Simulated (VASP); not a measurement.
# Al14CN16 (a cell with a defect) in VASP: further runs

The runs below take Al14CN16 (a cell with a defect) through single point, with PBE, LDA.

Program: VASP 6.6.1. These are calculated values, not measurements. Logs are shortened: lines on timing, memory, paths and dates and some standing lists are left out, and cuts for length are marked.

### 1 The cell of the first run

The cell holds a defect, 31 atoms: a = 6.260 Å, b = 6.260 Å, c = 10.035 Å, α = 90.00°, β = 90.00°, γ = 120.00°.

### 2 Single point, PBE

File INCAR:

```
SYSTEM = Al14CN16
PREC     = Accurate       ! precision mode
ENCUT    = 520            ! plane-wave cutoff, eV
EDIFF    = 1E-6           ! SCF threshold, eV
ISMEAR   = -1             ! smearing method
SIGMA    = 0.01           ! smearing width, eV
LREAL    = Auto         
LASPH    = .TRUE.         ! aspherical terms in the spheres
NELM     = 60             ! most SCF steps
ALGO     = Normal         ! electronic algorithm
ISIF     = 2              ! what is computed and relaxed
LWAVE    = .FALSE.        ! write WAVECAR
LCHARG   = .TRUE.         ! write CHGCAR
GGA      = PE             ! functional
LELF     = .TRUE.         ! ELF
LVHAR    = .TRUE.       
NBANDS   = 84             ! bands
```

File KPOINTS:

```
Automatic mesh
0
Gamma
  2 2 2
  0.5 0.5 0.5
```

File POSCAR:

```
Al14CN16
1.0
    6.2595139128      0.0000000578      0.0000000000
   -3.1297570064      5.4208980350      0.0000000000
    0.0000000000      0.0000000000     10.0348065929
C N Al
1 16 14
Direct
    0.3823825994      0.1199386155      0.2685037601
    0.3605146670      0.1424766871      0.3979204342
    0.1335468361      0.3672938698      0.1840192285
    0.3235940051      0.1769952728      0.9390290298
    0.1621860257      0.3396772200      0.6978210234
    0.3768626355      0.7125697117      0.4393347468
    0.2134180101      0.8896618181      0.1996394099
    0.3320834333      0.6794904945      0.9388218871
    0.1688847562      0.8419035705      0.6861224325
    0.7866484691      0.1240315608      0.4386110710
    0.6113741358      0.2893782325      0.1993267911
    0.8211301763      0.1688314372      0.9391617238
    0.6602594813      0.3331513289      0.6861361497
    0.8436130978      0.6594592316      0.4386581007
    0.6735903041      0.8273343064      0.1865331071
    0.8353908626      0.6654401091      0.9488850342
    0.6718905099      0.8304681522      0.6980000285
    0.3271379955      0.1746431093      0.7478300424
    0.1566682713      0.3445712214      1.0015212876
    0.3455787301      0.6670371873      0.2539645839
    0.1739315268      0.8332621319      0.4972424283
    0.3325631498      0.6719791940      0.7470278738
    0.1766210687      0.8505470185      1.0037885897
    0.8330939836      0.1556868905      0.2535375397
    0.6692516865      0.3289657688      0.4972167384
    0.8299511945      0.1694872188      0.7473616056
    0.6501440690      0.3246216817      1.0037268766
    0.8353022548      0.6668624758      0.2526857214
    0.6820108570      0.8204790709      0.5117515357
    0.8367203926      0.6652909792      0.7552369396
    0.6658372316      0.8351821146      0.9980453028
```

Potentials or basis: VASP PAW PBE potentials, release 64 (C, N, Al).

Run with:

```
cat potpaw_PBE.64/C/POTCAR potpaw_PBE.64/N/POTCAR potpaw_PBE.64/Al/POTCAR > POTCAR
mpirun -np 1 vasp_std > vasp.out
```

OUTCAR:

```text
SYSTEM = Al14CN16
   PREC = Accurate
   ENCUT = 520
   EDIFF = 1E-6
   ISMEAR = -1
   LREAL = Auto
   LASPH = .TRUE.
   NELM = 60
   ISIF = 2
   GGA = PE

 ion  position               nearest neighbor table
   1  0.382  0.120  0.269-   2 1.32  11 1.46   7 1.47
   2  0.361  0.142  0.398-   1 1.32  25 1.96  21 1.96
   3  0.134  0.367  0.184-  20 1.81  24 1.81  19 1.85
   4  0.324  0.177  0.939-  23 1.89  27 1.89  19 1.92  18 1.92
   5  0.162  0.340  0.698-  18 1.86  22 1.87  26 1.87
   6  0.377  0.713  0.439-  29 1.83  21 1.87  20 1.88
   7  0.213  0.890  0.200-   1 1.47  23 1.98  20 2.02  28 2.13
   8  0.332  0.679  0.939-  23 1.89  31 1.91  19 1.92  22 1.93
   9  0.169  0.842  0.686-  21 1.90  18 1.91  22 1.91  30 1.93
  10  0.787  0.124  0.439-  29 1.83  25 1.86  24 1.87
  11  0.611  0.289  0.199-   1 1.46  27 1.98  24 2.02  28 2.13
  12  0.821  0.169  0.939-  27 1.89  31 1.90  19 1.92  26 1.93
  13  0.660  0.333  0.686-  25 1.90  26 1.91  18 1.91  30 1.93
  14  0.844  0.659  0.439-  28 1.87  21 1.89  25 1.89  29 1.90
  15  0.674  0.827  0.187-  28 1.87  31 1.89  20 1.90  24 1.90
  16  0.835  0.665  0.949-  31 1.90  27 1.93  23 1.93  30 1.94
  17  0.672  0.830  0.698-  29 1.87  30 1.88  26 1.90  22 1.91
[... 6 lines left out ...]
  21  0.174  0.833  0.497-   6 1.87  14 1.89   9 1.90   2 1.96  29 3.04  22 3.05  20 3.05  28 3.06
                            25 3.10  18 3.12  25 3.16  30 3.17  29 3.22
  22  0.333  0.672  0.747-   5 1.87  17 1.91   9 1.91   8 1.93  29 3.03  21 3.05  30 3.08  18 3.10
                            31 3.10  19 3.11  26 3.11  26 3.15  23 3.15  18 3.16  30 3.18
  23  0.177  0.851  0.004-   8 1.89   4 1.89  16 1.93   7 1.98  27 2.97  30 3.10  19 3.11  28 3.11
                            31 3.11  18 3.11  31 3.15  22 3.15  20 3.16  19 3.16  27 3.29
  24  0.833  0.156  0.254-   3 1.81  10 1.87  15 1.90  11 2.02  25 3.05  20 3.06  28 3.07  19 3.08
                            31 3.10  27 3.15  29 3.17  28 3.19  20 3.20
  25  0.669  0.329  0.497-  10 1.86  14 1.89  13 1.90   2 1.96  29 3.04  26 3.05  24 3.05  28 3.06
                            21 3.10  18 3.13  21 3.16  30 3.17  29 3.23
  26  0.830  0.169  0.747-   5 1.87  17 1.90  13 1.91  12 1.93  29 3.03  25 3.05  30 3.08  18 3.10
                            31 3.10  19 3.11  22 3.11  22 3.15  27 3.15  18 3.16  30 3.18
  27  0.650  0.325  0.004-  12 1.89   4 1.89  16 1.93  11 1.98  23 2.97  30 3.10  18 3.11  19 3.11
                            28 3.11  31 3.11  31 3.15  26 3.15  24 3.15  19 3.15  23 3.29
  28  0.835  0.667  0.253-  14 1.87  15 1.87  11 2.13   7 2.13  25 3.06  21 3.06  20 3.07  24 3.07
                            29 3.09  23 3.11  27 3.11  31 3.14  24 3.19  20 3.19
  29  0.682  0.820  0.512-  10 1.83   6 1.83  17 1.87  14 1.90  30 2.97  22 3.03  26 3.03  25 3.04
                            21 3.04  28 3.09  20 3.17  24 3.17  21 3.22  25 3.23
  30  0.837  0.665  0.755-  17 1.88  13 1.93   9 1.93  16 1.94  29 2.97  31 3.06  26 3.08  22 3.08
                            23 3.10  27 3.10  18 3.13  18 3.13  25 3.17  21 3.17  22 3.18  26 3.18
  31  0.666  0.835  0.998-  15 1.89  12 1.90  16 1.90   8 1.91  30 3.06  24 3.10  22 3.10  20 3.10
                            26 3.10  23 3.11  27 3.11  19 3.13  19 3.13  28 3.14  27 3.15  23 3.15

  LATTYP: Found a hexagonal cell.
 ALAT       =     6.2595139128
 C/A-ratio  =     1.6031287306

  Lattice vectors:

 A1 = (   6.2595139128,   0.0000000578,   0.0000000000)
 A2 = (  -3.1297570064,   5.4208980350,   0.0000000000)
 A3 = (   0.0000000000,   0.0000000000,  10.0348065929)

Analysis of symmetry for initial positions (statically):
=====================================================================
 Subroutine PRICEL returns:
 Original cell was already a primitive cell.

 Routine SETGRP: Setting up the symmetry group for a
 hexagonal supercell.

 Subroutine GETGRP returns: Found  1 space group operations
 (whereof  1 operations were pure point group operations)
 out of a pool of 24 trial point group operations.

The static configuration has the point symmetry C_1 .

Analysis of symmetry for dynamics (positions and initial velocities):
=====================================================================
 Subroutine PRICEL returns:
 Original cell was already a primitive cell.

 Routine SETGRP: Setting up the symmetry group for a
 hexagonal supercell.

 Subroutine GETGRP returns: Found  1 space group operations
 (whereof  1 operations were pure point group operations)
 out of a pool of 24 trial point group operations.

The dynamic configuration has the point symmetry C_1 .

 Subroutine INISYM returns: Found  1 space group operations
 (whereof  1 operations are pure point group operations),
 and found     1 'primitive' translations

[... 95 lines left out ...]

  Length of vectors
     0.092235640  0.092235640  0.049826571

  Shift w.r.t. Gamma in fractional coordinates (k-lattice)
     0.500000000  0.500000000  0.500000000

 Subroutine IBZKPT returns following result:
 ===========================================

 Found     12 irreducible k-points:

 Following reciprocal coordinates:
            Coordinates               Weight
  0.250000  0.250000  0.250000      2.000000
 -0.250000  0.500000  0.250000      2.000000
  0.500000  0.250000  0.250000      2.000000
 -0.250000 -0.250000  0.250000      2.000000
  0.250000  0.500000  0.250000      2.000000
  0.500000 -0.250000  0.250000      2.000000
 -0.250000  0.250000  0.250000      2.000000
 -0.250000  0.000000  0.250000      2.000000
  0.000000 -0.250000  0.250000      2.000000
  0.250000 -0.250000  0.250000      2.000000
  0.250000  0.000000  0.250000      2.000000
  0.000000  0.250000  0.250000      2.000000
   k-points           NKPTS =     12   k-points in BZ     NKDIM =     12   number of bands    NBANDS=     84
   number of dos      NEDOS =    301   number of ions     NIONS =     31
   total plane-waves  NPLWV = 184320
   dimension x,y,z NGX =    48 NGY =   48 NGZ =   80
   dimension x,y,z NGXF=    96 NGYF=   96 NGZF=  160
   ions per type =               1  16  14
   NGX,Y,Z   is equivalent  to a cutoff of  12.75, 12.75, 13.25 a.u.
   NGXF,Y,Z  is equivalent  to a cutoff of  25.50, 25.50, 26.51 a.u.
 SYSTEM =  Al14CN16
   PREC   = accura    normal or accurate (medium, high low for compatibility)
   ISTART =      0    job   : 0-new  1-cont  2-samecut
   ICHARG =      2    charge: 1-file 2-atom 10-const
   ISPIN  =      1    spin polarized calculation?
   LNONCOLLINEAR =      F non collinear calculations
   LSORBIT =      F    spin-orbit coupling
   LASPH  =      T    aspherical Exc in radial PAW
   ENCUT  =  520.0 eV  38.22 Ry    6.18 a.u.  11.64 11.64 18.66*2*pi/ulx,y,z
   NELM   =     60;   NELMIN=  2; NELMDL= -5     # of ELM steps
   EDIFF  = 0.1E-05   stopping-criterion for ELM
   LREAL  =      T    real-space projection
   EDIFFG = 0.1E-04   stopping-criterion for IOM
   NSW    =      0    number of steps for IOM
   IBRION =     -1    ionic relax: 0-MD 1-quasi-New 2-CG
   NFREE  =      0    steps in history (QN), initial steepest desc. (CG)
   ISIF   =      2    stress and relaxation
   ISYM   =      2    0-nonsym 1-usesym 2-fastsym
   POTIM  = 0.5000    time-step for ionic-motion
   TEBEG  =    0.0;   TEEND  =   0.0 temperature during run
   PSTRESS=    0.0 pullay stress
   NELECT =     126.0000    total number of electrons
   NUPDOWN=      -1.0000    fix difference up-down
   EMIN   =  10.00;   EMAX   =-10.00  energy-range for DOS
   EFERMI =   0.00;   METHOD = LEGACY
   ISMEAR =    -1;   SIGMA  =   0.01  broadening in eV -4-tet -1-fermi 0-gaus
   EFERMI_NEDOS =   21; number of points for ismear=-14 and -15
   IALGO  =     38    algorithm
   IMIX   =      4    mixing-type and parameters
     AMIX     =   0.40;   BMIX     =  1.00
     AMIX_MAG =   1.60;   BMIX_MAG =  1.00
  volume/ion in A,a.u.               =      10.98        74.12
  Fermi-wavevector in a.u.,A,eV,Ry     =   1.175325  2.221043 18.794944  1.381389
  Thomas-Fermi vector in A             =   2.311708
   LORBIT       =      0    0 simple, 1 ext, 2 COOP (PROOUT), +10 PAW based schemes
   GGA     = PE    functional components
   LHFCALC =     F    Hartree Fock is set to
   AEXX    =    0.0000 exact exchange contribution
   IVDW    =     0    specifies the selected vdW correction
   LEPSILON=     F    determine dielectric tensor
   LRPA    =     F    only Hartree local field effects (RPA)
 non-spin polarized calculation
  energy-cutoff  :      520.00
  volume of cell :      340.50
 maximum number of plane-waves:      9165
 NGX is ok and might be reduce to    48

 number of electron     126.0000003 magnetization

 Free energy of the ion-electron system (eV)
  ---------------------------------------------------
  ext. energy  EPLUGINS =         0.00000000
  ---------------------------------------------------
  free energy    TOTEN  =      -227.12751524 eV

  energy without entropy =     -227.12751351  energy(sigma->0) =     -227.12751437

 E-fermi :   5.7569     XC(G=0): -10.5458

 val. band max:        5.6497369723   @ k =   0.2500   0.2500   0.2500
 cond. band min:       5.8722309317   @ k =  -0.2500  -0.2500   0.2500
 fundamental gap:      0.2224939594
 Fermi energy:         5.7569244860

 k-point     1 :       0.2500    0.2500    0.2500
  band No.  band energies     occupation
      1     -12.5823      2.00000
      2      -9.4410      2.00000
      3      -9.3104      2.00000
      4      -8.9981      2.00000
      5      -8.7112      2.00000
      6      -8.5318      2.00000
[... 925 lines left out ...]
     74      11.5034      0.00000
     75      11.7415      0.00000
 [bands above 75 left out]

------------------------ aborting loop because EDIFF is reached ----------------------------------------

  FORCE on cell =-STRESS in cart. coord.  units (eV):
  Direction    XX          YY          ZZ          XY          YZ          ZX
  --------------------------------------------------------------------------------------
  -------------------------------------------------------------------------------------
  Total        0.3584877     -7.2709727     -4.4177620     -6.5910683     -0.4174030      0.8542190
  in kB        1.6868016    -34.2122975    -20.7870107    -31.0131257     -1.9640171      4.0193792
  external PRESSURE =     -17.7708356 kB  Pullay stress =       0.0000000 kB

 VOLUME and BASIS-vectors are now :
 -----------------------------------------------------------------------------
  energy-cutoff  :      520.00
  volume of cell :      340.50
      direct lattice vectors                 reciprocal lattice vectors
     6.259513913  0.000000058  0.000000000     0.159756813  0.092235641  0.000000000
    -3.129757006  5.420898035  0.000000000    -0.000000002  0.184471279  0.000000000
     0.000000000  0.000000000 10.034806593     0.000000000  0.000000000  0.099653141

 POSITION                                       TOTAL-FORCE (eV/Angst)
 -----------------------------------------------------------------------------------
      2.01815      0.65018      2.69438         0.188227     -0.133754     -0.360706
      1.81073      0.77235      3.99305         0.133594     -0.120426      0.042964
     -0.31360      1.99106      1.84660        -0.468573      0.261059      0.126852
      1.47159      0.95947      9.42297         0.126627     -0.061378      0.066016
     -0.04790      1.84136      7.00250        -0.188513      0.108054      0.350215
      0.12881      3.86277      4.40864        -0.142352     -0.082081     -0.060871
[... 23 lines left out ...]
      3.15526      3.60647      7.57866         0.119037     -0.068851     -0.106470
      1.55390      4.52744     10.01519        -0.169870      0.085647     -0.179433
 -----------------------------------------------------------------------------------
    total drift:                                0.001673     -0.001683     -0.003196

  FREE ENERGIE OF THE ION-ELECTRON SYSTEM (eV)
  ---------------------------------------------------
  free  energy   TOTEN  =      -227.1275152406 eV

  energy  without entropy=     -227.1275135055  energy(sigma->0) =     -227.12751437
```

Run time: 17 min. Hardware: 1 thread of Intel Xeon Platinum 8488C (Sapphire Rapids), shared host; peak memory 0.54 GiB.

What came out:

| Item | Value |
| --- | --- |
| Free energy | -227.1275 eV |
| Pressure | -1.8 GPa |
| Largest force | 0.551 eV/Å |
| Band gap on the k mesh | 0.22 eV |

Forces on the atoms (eV/Å):
```
C    0.188 -0.134 -0.361
N    0.134 -0.120  0.043
N   -0.469  0.261  0.127
N    0.127 -0.061  0.066
N   -0.189  0.108  0.350
N   -0.142 -0.082 -0.061
N   -0.206 -0.019  0.224
N    0.189 -0.036  0.120
N   -0.122  0.062  0.035
N    0.053  0.190 -0.040
N   -0.020  0.154  0.231
N    0.148 -0.118  0.096
N   -0.134  0.079  0.035
N    0.079 -0.068  0.125
N    0.122 -0.056  0.170
N    0.246 -0.117  0.161
N   -0.086  0.042 -0.078
Al  -0.001  0.006 -0.010
Al  -0.162  0.071 -0.237
Al  -0.007 -0.084 -0.247
Al  -0.120  0.072  0.000
Al   0.093 -0.207  0.005
Al  -0.083  0.042 -0.097
Al   0.095  0.054 -0.277
Al  -0.137  0.081  0.019
Al   0.226  0.018  0.001
Al  -0.071  0.046 -0.102
Al   0.157 -0.086 -0.189
Al   0.145 -0.113  0.175
Al   0.119 -0.069 -0.106
Al  -0.170  0.086 -0.179
```

Levels at points of the mesh, in eV from the valence-band top:
```csv
k point,band 61,band 62,band 63,band 64,band 65,band 66
"(0.25, 0.25, 0.25)",-0.79,-0.47,0.00,0.22,3.60,4.59
```

Caveat: the k points lie up to 0.58 Å⁻¹ apart.

(Part 1 of 2 ends here.)
